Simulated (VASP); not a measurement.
# SiRu (Pm-3m) in VASP: a series of runs, part 2 of 2

VASP 6.6.1. The steps go on from the part before.

## Step 7: Electric field gradients, PBE

File INCAR:

```
SYSTEM = SiRu
ALGO = Normal ; EDIFF = 1E-8
ENCUT = 400 ; GGA = PE
GGA_COMPAT = .False. ; ISIF = 2
ISMEAR = -1 ; LASPH = .True.
LCHARG = .False. ; LEFG = .True.
LREAL = .False. ; LWAVE = .False.
NBANDS = 16 ; NELM = 120
PREC = Accurate ; SIGMA = 0.05
```

File KPOINTS:

```
k-points
0
Gamma
  9 9 9
  0 0 0
```

File POSCAR:

```
SiRu
1.0
    2.9161240700      0.0000000000      0.0000000000
    0.0000000000      2.9161240700      0.0000000000
    0.0000000000      0.0000000000      2.9161240700
Ru Si
1 1
Direct
    0.0000000000      0.0000000000      0.0000000000
    0.5000000000      0.5000000000      0.5000000000
```

Potentials or basis: VASP PAW PBE potentials, release 64 (Ru_pv, Si).

On the command line:

```console
cat potpaw_PBE.64/Ru_pv/POTCAR potpaw_PBE.64/Si/POTCAR > POTCAR
mpirun -np 1 vasp_std > vasp.out
```

OUTCAR:

```text
SYSTEM = SiRu
   EDIFF = 1E-8
   ENCUT = 400
   GGA = PE
   ISIF = 2
   ISMEAR = -1
   LASPH = .True.
   LREAL = .False.
   NELM = 120
   PREC = Accurate

 ion  position               nearest neighbor table
   1  0.000  0.000  0.000-   2 2.53   2 2.53   2 2.53   2 2.53   2 2.53   2 2.53   2 2.53   2 2.53

   2  0.500  0.500  0.500-   1 2.53   1 2.53   1 2.53   1 2.53   1 2.53   1 2.53   1 2.53   1 2.53

  LATTYP: Found a simple cubic cell.
 ALAT       =     2.9161240700

  Lattice vectors:

 A1 = (   2.9161240700,   0.0000000000,   0.0000000000)
 A2 = (   0.0000000000,   2.9161240700,   0.0000000000)
 A3 = (   0.0000000000,   0.0000000000,   2.9161240700)

Analysis of symmetry for initial positions (statically):
=====================================================================
 Subroutine PRICEL returns:
 Original cell was already a primitive cell.

 Routine SETGRP: Setting up the symmetry group for a
 simple cubic supercell.

 Subroutine GETGRP returns: Found 48 space group operations
 (whereof 48 operations were pure point group operations)
 out of a pool of 48 trial point group operations.

The static configuration has the point symmetry O_h .

Analysis of symmetry for dynamics (positions and initial velocities):
=====================================================================
 Subroutine PRICEL returns:
 Original cell was already a primitive cell.

 Routine SETGRP: Setting up the symmetry group for a
 simple cubic supercell.

 Subroutine GETGRP returns: Found 48 space group operations
 (whereof 48 operations were pure point group operations)
 out of a pool of 48 trial point group operations.

The dynamic configuration has the point symmetry O_h .

 Subroutine INISYM returns: Found 48 space group operations
 (whereof 48 operations are pure point group operations),
 and found     1 'primitive' translations

----------------------------------------------------------------------------------------

                                     Primitive cell

  volume of cell :      24.7981

  direct lattice vectors                    reciprocal lattice vectors
     2.916124070  0.000000000  0.000000000     0.342920938  0.000000000  0.000000000
     0.000000000  2.916124070  0.000000000     0.000000000  0.342920938  0.000000000
     0.000000000  0.000000000  2.916124070     0.000000000  0.000000000  0.342920938

  length of vectors
     2.916124070  2.916124070  2.916124070     0.342920938  0.342920938  0.342920938

  position of ions in fractional coordinates (direct lattice)
     0.000000000  0.000000000  0.000000000
     0.500000000  0.500000000  0.500000000

  ion indices of the primitive-cell ions
   primitive index   ion index
                 1           1
                 2           2

----------------------------------------------------------------------------------------

 KPOINTS: k-points

Automatic generation of k-mesh.
 Grid dimensions read from file:
 generate k-points for:    9    9    9

 Generating k-lattice:
[... 70 lines left out ...]
   POTIM  = 0.5000    time-step for ionic-motion
   TEBEG  =    0.0;   TEEND  =   0.0 temperature during run
   PSTRESS=    0.0 pullay stress
   NELECT =      18.0000    total number of electrons
   NUPDOWN=      -1.0000    fix difference up-down
   EMIN   =  10.00;   EMAX   =-10.00  energy-range for DOS
   EFERMI =   0.00;   METHOD = LEGACY
   ISMEAR =    -1;   SIGMA  =   0.05  broadening in eV -4-tet -1-fermi 0-gaus
   EFERMI_NEDOS =   21; number of points for ismear=-14 and -15
   IALGO  =     38    algorithm
   IMIX   =      4    mixing-type and parameters
     AMIX     =   0.40;   BMIX     =  1.00
     AMIX_MAG =   1.60;   BMIX_MAG =  1.00
  volume/ion in A,a.u.               =      12.40        83.67
  Fermi-wavevector in a.u.,A,eV,Ry     =   1.471272  2.780301 29.451737  2.164642
  Thomas-Fermi vector in A             =   2.586428
   LORBIT       =      0    0 simple, 1 ext, 2 COOP (PROOUT), +10 PAW based schemes
   GGA     = PE    functional components
   LHFCALC =     F    Hartree Fock is set to
   AEXX    =    0.0000 exact exchange contribution
   IVDW    =     0    specifies the selected vdW correction
   LEPSILON=     F    determine dielectric tensor
   LRPA    =     F    only Hartree local field effects (RPA)
 non-spin polarized calculation
  energy-cutoff  :      400.00
  volume of cell :       24.80
 maximum number of plane-waves:       461
 NGX is ok and might be reduce to    20
   NGX =  9   NGY =  9   NGZ =  9

 number of electron      18.0000012 magnetization

 Free energy of the ion-electron system (eV)
  ---------------------------------------------------
  ext. energy  EPLUGINS =         0.00000000
  ---------------------------------------------------
  free energy    TOTEN  =       -15.89209323 eV

  energy without entropy =      -15.88902182  energy(sigma->0) =      -15.89055753

 E-fermi :  13.5121     XC(G=0): -13.2479

 val. band max:       13.4743367608   @ k =   0.4444   0.4444   0.3333
 cond. band min:      13.6670951381   @ k =   0.4444   0.4444   0.4444
 fundamental gap:      0.1927583773
 Fermi energy:        13.5121335140

 k-point     1 :       0.0000    0.0000    0.0000
  band No.  band energies     occupation
      1     -29.4298      2.00000
      2     -29.4298      2.00000
      3     -29.4298      2.00000
      4       0.2359      2.00000
      5       8.3021      2.00000
      6       8.3021      2.00000
[... 433 lines left out ...]
      3     -29.4170      2.00000
      4       4.0730      2.00000
      5       7.3560      2.00000
      6       8.6056      2.00000
[... 8 lines left out ...]
     15      24.4512      0.00000
     16      25.3067      0.00000

 [... further k-points ...]

------------------------ aborting loop because EDIFF is reached ----------------------------------------

  FORCE on cell =-STRESS in cart. coord.  units (eV):
  Direction    XX          YY          ZZ          XY          YZ          ZX
  --------------------------------------------------------------------------------------
  -------------------------------------------------------------------------------------
  Total        0.8090059      0.8090059      0.8090059      0.0000000     -0.0000000      0.0000000
  in kB       52.2690086     52.2690086     52.2690086      0.0000000     -0.0000000      0.0000000
  external PRESSURE =      52.2690086 kB  Pullay stress =       0.0000000 kB

 VOLUME and BASIS-vectors are now :
 -----------------------------------------------------------------------------
  energy-cutoff  :      400.00
  volume of cell :       24.80
      direct lattice vectors                 reciprocal lattice vectors
     2.916124070  0.000000000  0.000000000     0.342920938  0.000000000  0.000000000
     0.000000000  2.916124070  0.000000000     0.000000000  0.342920938  0.000000000
     0.000000000  0.000000000  2.916124070     0.000000000  0.000000000  0.342920938

 POSITION                                       TOTAL-FORCE (eV/Angst)
 -----------------------------------------------------------------------------------
      0.00000      0.00000      0.00000         0.000000      0.000000      0.000000
      1.45806      1.45806      1.45806         0.000000      0.000000      0.000000
 -----------------------------------------------------------------------------------
    total drift:                               -0.000000      0.000000     -0.000000

  FREE ENERGIE OF THE ION-ELECTRON SYSTEM (eV)
  ---------------------------------------------------
  free  energy   TOTEN  =       -15.8920932330 eV

  energy  without entropy=      -15.8890218197  energy(sigma->0) =      -15.89055753

 Electric field gradients (V/A^2)
---------------------------------------------------------------------
 ion       V_xx      V_yy      V_zz      V_xy      V_xz      V_yz
---------------------------------------------------------------------
   1       0.000    -0.000     0.000     0.000    -0.000    -0.000
   2      -0.000     0.000    -0.000     0.000    -0.000     0.000
---------------------------------------------------------------------

 Electric field gradients after diagonalization (V/A^2)
 (convention: |V_zz| > |V_xx| > |V_yy|)
----------------------------------------------------------------------
 ion       V_xx      V_yy      V_zz     asymmetry (V_yy - V_xx)/ V_zz
----------------------------------------------------------------------
   1       0.000    -0.000     0.000      -0.432
   2      -0.000     0.000    -0.000      -0.080
----------------------------------------------------------------------

           NMR quadrupolar parameters

 Cq : quadrupolar parameter    Cq=e*Q*V_zz/h
 eta: asymmetry parameters     (V_yy - V_xx)/ V_zz
 Q  : nuclear electric quadrupole moment in mb (millibarn)
----------------------------------------------------------------------
 ion       Cq(MHz)       eta       Q (mb)
----------------------------------------------------------------------
   1       0.000      -0.432       1.000
   2      -0.000      -0.080       1.000
----------------------------------------------------------------------
```

OSZICAR:

```text
N       E                     dE             d eps       ncg     rms          rms(c)
DAV:   1     0.100555566562E+03    0.10056E+03   -0.86847E+03  1136   0.907E+02
DAV:   2    -0.150713377787E+02   -0.11563E+03   -0.11227E+03  1328   0.273E+02
DAV:   3    -0.166008639446E+02   -0.15295E+01   -0.15273E+01  1384   0.330E+01
DAV:   4    -0.166084986802E+02   -0.76347E-02   -0.76314E-02  1424   0.251E+00
DAV:   5    -0.166085716144E+02   -0.72934E-04   -0.72904E-04  1416   0.205E-01    0.169E+01
DAV:   6    -0.160141623531E+02    0.59441E+00   -0.28413E+00  1224   0.178E+01    0.420E+00
DAV:   7    -0.159125781228E+02    0.10158E+00   -0.40077E-01  1192   0.616E+00    0.393E+00
DAV:   8    -0.158921759277E+02    0.20402E-01   -0.50810E-02  1272   0.204E+00    0.332E-01
DAV:   9    -0.158920947588E+02    0.81169E-04   -0.73495E-04  1416   0.253E-01    0.235E-01
DAV:  10    -0.158921029276E+02   -0.81688E-05   -0.20881E-04  1208   0.159E-01    0.164E-02
DAV:  11    -0.158920940288E+02    0.88988E-05   -0.18148E-05  1304   0.481E-02    0.925E-03
DAV:  12    -0.158920933567E+02    0.67213E-06   -0.22330E-07  1384   0.445E-03    0.236E-03
DAV:  13    -0.158920932583E+02    0.98406E-07   -0.35221E-08  1344   0.129E-03    0.370E-04
DAV:  14    -0.158920932275E+02    0.30829E-07   -0.13723E-09   704   0.277E-04    0.220E-04
DAV:  15    -0.158920932330E+02   -0.55722E-08   -0.23702E-10   704   0.146E-04
   1 F= -.15892093E+02 E0= -.15890558E+02  d E =-.307141E-02
```

Wall time 11 s (1 thread of AMD EPYC 9R45 (Zen 5), shared host); peak memory 0.09 GiB.

Results:

- Free energy: -15.8921 eV
- Pressure: 5.2 GPa
- Band gap on the k mesh: zero (band 9 reaches 13.67 eV, above the bottom of band 10 at 13.35 eV)

Caveat: without QUAD_EFG the Cq values of the log hold for a quadrupole moment of 1 mb, not for the nuclei.
